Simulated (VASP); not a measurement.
# SnO2 (R-3m) in VASP: a series of runs

Runs on SnO2. Level: LDA. Tasks: single point.

All numbers are computed with VASP 6.6.1; they aren't measurements. Logs are shortened: lines on timing, memory, paths and dates and some standing lists are left out, and cuts for length are marked.

### 1 The cell of the first run

The structure is trigonal, space group R-3m (No. 166). Conventional cell: a = 3.318 Å, b = 3.318 Å, c = 14.776 Å, α = 90.00°, β = 90.00°, γ = 120.00°. Within 2.9 Å of Sn (site symmetry -3m) lie 6 O at 2.18 Å. O (site symmetry 3m) has 3 Sn at 2.18 Å and 3 O at 2.83 Å within 2.9 Å.

### 2 Single point, LDA

File INCAR:

```
SYSTEM = SnO2
PREC     = Accurate       ! precision mode
ENCUT    = 600            ! plane-wave cutoff, eV
EDIFF    = 1E-6           ! SCF threshold, eV
ISMEAR   = 1              ! smearing method
SIGMA    = 0.01           ! smearing width, eV
LREAL    = .FALSE.        ! projectors in reciprocal space
LASPH    = .TRUE.         ! aspherical terms in the spheres
NELM     = 120            ! most SCF steps
ALGO     = Normal         ! electronic algorithm
ISIF     = 2              ! what is computed and relaxed
LWAVE    = .FALSE.        ! write WAVECAR
LCHARG   = .TRUE.         ! write CHGCAR
GGA      = CA             ! functional
LELF     = .TRUE.         ! ELF
LVHAR    = .TRUE.       
NBANDS   = 20             ! bands
GGA_COMPAT= .FALSE.
```

File KPOINTS:

```
regular mesh
0
G
  8 8 8
  0 0 0
```

File POSCAR:

```
SnO2
1.0
    1.6591140801      0.9578898799      4.9253391359
   -1.6591140801      0.9578898799      4.9253391359
    0.0000000000     -1.9157797597      4.9253391359
Sn O
1 2
Direct
    0.5000000000      0.5000000000      0.5000000000
    0.2371700000      0.2371700000      0.2371700000
    0.7628300000      0.7628300000      0.7628300000
```

Potentials or basis: VASP PAW LDA potentials, release 64 (Sn_d, O).

The run is started by

```sh
> cat potpaw_LDA.64/Sn_d/POTCAR potpaw_LDA.64/O/POTCAR > POTCAR
> mpirun -np 1 vasp_std > vasp.out
```

OUTCAR:

```text
SYSTEM = SnO2
   PREC = Accurate
   ENCUT = 600
   EDIFF = 1E-6
   ISMEAR = 1
   LREAL = .FALSE.
   LASPH = .TRUE.
   NELM = 120
   ISIF = 2
   GGA = CA

 ion  position               nearest neighbor table
   1  0.500  0.500  0.500-   2 2.18   3 2.18   2 2.18   2 2.18   3 2.18   3 2.18
   2  0.237  0.237  0.237-   1 2.18   1 2.18   1 2.18
   3  0.763  0.763  0.763-   1 2.18   1 2.18   1 2.18

  LATTYP: Found a trigonal (rhomboedric) cell.
 ALAT       =     5.2848063499
 COS(alpha) =     0.8028828836

  Lattice vectors:

 A1 = (   1.6591140801,   0.9578898799,   4.9253391359)
 A2 = (  -1.6591140801,   0.9578898799,   4.9253391359)
 A3 = (   0.0000000000,  -1.9157797597,   4.9253391359)

Analysis of symmetry for initial positions (statically):
=====================================================================
 Subroutine PRICEL returns:
 Original cell was already a primitive cell.

 Routine SETGRP: Setting up the symmetry group for a
 trigonal (rhombohedral) supercell.

 Subroutine GETGRP returns: Found 12 space group operations
 (whereof 12 operations were pure point group operations)
 out of a pool of 12 trial point group operations.

The static configuration has the point symmetry D_3d.

Analysis of symmetry for dynamics (positions and initial velocities):
=====================================================================
 Subroutine PRICEL returns:
 Original cell was already a primitive cell.

 Routine SETGRP: Setting up the symmetry group for a
 trigonal (rhombohedral) supercell.

 Subroutine GETGRP returns: Found 12 space group operations
 (whereof 12 operations were pure point group operations)
 out of a pool of 12 trial point group operations.

The dynamic configuration has the point symmetry D_3d.

 Subroutine INISYM returns: Found 12 space group operations
 (whereof 12 operations are pure point group operations),
 and found     1 'primitive' translations

----------------------------------------------------------------------------------------

                                     Primitive cell

  volume of cell :      46.9655

  direct lattice vectors                    reciprocal lattice vectors
[... 81 lines left out ...]
   ISTART =      0    job   : 0-new  1-cont  2-samecut
   ICHARG =      2    charge: 1-file 2-atom 10-const
   ISPIN  =      1    spin polarized calculation?
   LNONCOLLINEAR =      F non collinear calculations
   LSORBIT =      F    spin-orbit coupling
   LASPH  =      T    aspherical Exc in radial PAW
   ENCUT  =  600.0 eV  44.10 Ry    6.64 a.u.  10.56 10.56 10.56*2*pi/ulx,y,z
   NELM   =    120;   NELMIN=  2; NELMDL= -5     # of ELM steps
   EDIFF  = 0.1E-05   stopping-criterion for ELM
   LREAL  =      F    real-space projection
   EDIFFG = 0.1E-04   stopping-criterion for IOM
   NSW    =      0    number of steps for IOM
   IBRION =     -1    ionic relax: 0-MD 1-quasi-New 2-CG
   NFREE  =      0    steps in history (QN), initial steepest desc. (CG)
   ISIF   =      2    stress and relaxation
   ISYM   =      2    0-nonsym 1-usesym 2-fastsym
   POTIM  = 0.5000    time-step for ionic-motion
   TEBEG  =    0.0;   TEEND  =   0.0 temperature during run
   PSTRESS=    0.0 pullay stress
   NELECT =      26.0000    total number of electrons
   NUPDOWN=      -1.0000    fix difference up-down
   EMIN   =  10.00;   EMAX   =-10.00  energy-range for DOS
   EFERMI =   0.00;   METHOD = LEGACY
   ISMEAR =     1;   SIGMA  =   0.01  broadening in eV -4-tet -1-fermi 0-gaus
   EFERMI_NEDOS =   21; number of points for ismear=-14 and -15
   IALGO  =     38    algorithm
   IMIX   =      4    mixing-type and parameters
     AMIX     =   0.40;   BMIX     =  1.00
     AMIX_MAG =   1.60;   BMIX_MAG =  1.00
  volume/ion in A,a.u.               =      15.66       105.65
  Fermi-wavevector in a.u.,A,eV,Ry     =   1.344228  2.540222 24.585025  1.806948
  Thomas-Fermi vector in A             =   2.472238
   LORBIT       =      0    0 simple, 1 ext, 2 COOP (PROOUT), +10 PAW based schemes
   GGA     = CA    functional components
   LHFCALC =     F    Hartree Fock is set to
   AEXX    =    0.0000 exact exchange contribution
   IVDW    =     0    specifies the selected vdW correction
   LEPSILON=     F    determine dielectric tensor
   LRPA    =     F    only Hartree local field effects (RPA)
 non-spin polarized calculation
 Methfessel and Paxton  Order N= 1 SIGMA  =   0.01
  energy-cutoff  :      600.00
  volume of cell :       46.97
 maximum number of plane-waves:      1591
   NGX = 21   NGY = 21   NGZ = 21

 number of electron      26.0000000 magnetization

 Free energy of the ion-electron system (eV)
  ---------------------------------------------------
  ext. energy  EPLUGINS =         0.00000000
  ---------------------------------------------------
  free energy    TOTEN  =       -20.16817400 eV

  energy without entropy =      -20.16818455  energy(sigma->0) =      -20.16817751

 E-fermi :   2.2848     XC(G=0): -10.1891

 val. band max:        2.2768055506   @ k =  -0.1250   0.1250   0.0000
 cond. band min:       3.6010270609   @ k =   0.0000   0.0000   0.0000
 fundamental gap:      1.3242215103
 Fermi energy:         2.2847942146

 k-point     1 :       0.0000    0.0000    0.0000
  band No.  band energies     occupation
      1     -17.6621      2.00000
      2     -17.5361      2.00000
      3     -17.5361      2.00000
      4     -17.4079      2.00000
      5     -17.4079      2.00000
      6     -15.0680      2.00000
[... 541 lines left out ...]
     19      14.8474      0.00000
     20      17.7076      0.00000

 [... further k-points ...]

------------------------ aborting loop because EDIFF is reached ----------------------------------------

  FORCE on cell =-STRESS in cart. coord.  units (eV):
  Direction    XX          YY          ZZ          XY          YZ          ZX
  --------------------------------------------------------------------------------------
  -------------------------------------------------------------------------------------
  Total       -5.5560948     -5.5560938     -3.4262956      0.0000000     -0.0000000      0.0000000
  in kB     -189.5400553   -189.5400233   -116.8843034      0.0000000     -0.0000000      0.0000000
  external PRESSURE =    -165.3214607 kB  Pullay stress =       0.0000000 kB

 VOLUME and BASIS-vectors are now :
 -----------------------------------------------------------------------------
  energy-cutoff  :      600.00
  volume of cell :       46.97
      direct lattice vectors                 reciprocal lattice vectors
     1.659114080  0.957889880  4.925339136     0.301365654  0.173993556  0.067677235
    -1.659114080  0.957889880  4.925339136    -0.301365654  0.173993556  0.067677235
     0.000000000 -1.915779760  4.925339136     0.000000000 -0.347987112  0.067677235

 POSITION                                       TOTAL-FORCE (eV/Angst)
 -----------------------------------------------------------------------------------
      0.00000      0.00000      7.38801         0.000000     -0.000000     -0.000000
      0.00000      0.00000      3.50443         0.000000     -0.000000     -1.278181
      0.00000      0.00000     11.27159         0.000000      0.000000      1.278181
 -----------------------------------------------------------------------------------
    total drift:                                0.000000      0.000000     -0.000000

  FREE ENERGIE OF THE ION-ELECTRON SYSTEM (eV)
  ---------------------------------------------------
  free  energy   TOTEN  =       -20.1681739957 eV

  energy  without entropy=      -20.1681845469  energy(sigma->0) =      -20.16817751
```

Wall time 1.9 min (1 thread of Intel Xeon (Emerald Rapids), shared host); peak memory 0.25 GiB.

What came out:

* Free energy: -20.1682 eV
* Pressure: -16.5 GPa
* Largest force: 1.278 eV/Å
* Band gap on the k mesh: 1.32 eV (least direct gap 1.40 eV)

Forces on the atoms (eV/Å):
```
Sn   0.000  0.000  0.000
O    0.000  0.000 -1.278
O    0.000  0.000  1.278
```

Levels at points of the mesh, in eV from the valence-band top:
```
           k point  band 11  band 12  band 13  band 14  band 15  band 16
(0.00, 0.00, 0.00)    -0.92    -0.92    -0.08     1.32     5.12    10.05
(0.50, 0.00, 0.00)    -1.38    -0.63    -0.53     4.42     7.00     9.20
(0.50, 0.50, 0.00)    -1.08    -0.51    -0.05     4.19     6.26     9.74
(0.50, 0.50, 0.50)    -1.13    -0.88    -0.88     2.51     5.01    10.19
```

Caveat: the stress differs along the axes, from -19 to -12 GPa; spin-orbit coupling is left out, which moves the levels of the heavy elements; forces of over 1 eV/Å act on the atoms, so gaps and moduli don't describe the material at rest.

[end of part 1 of 2]
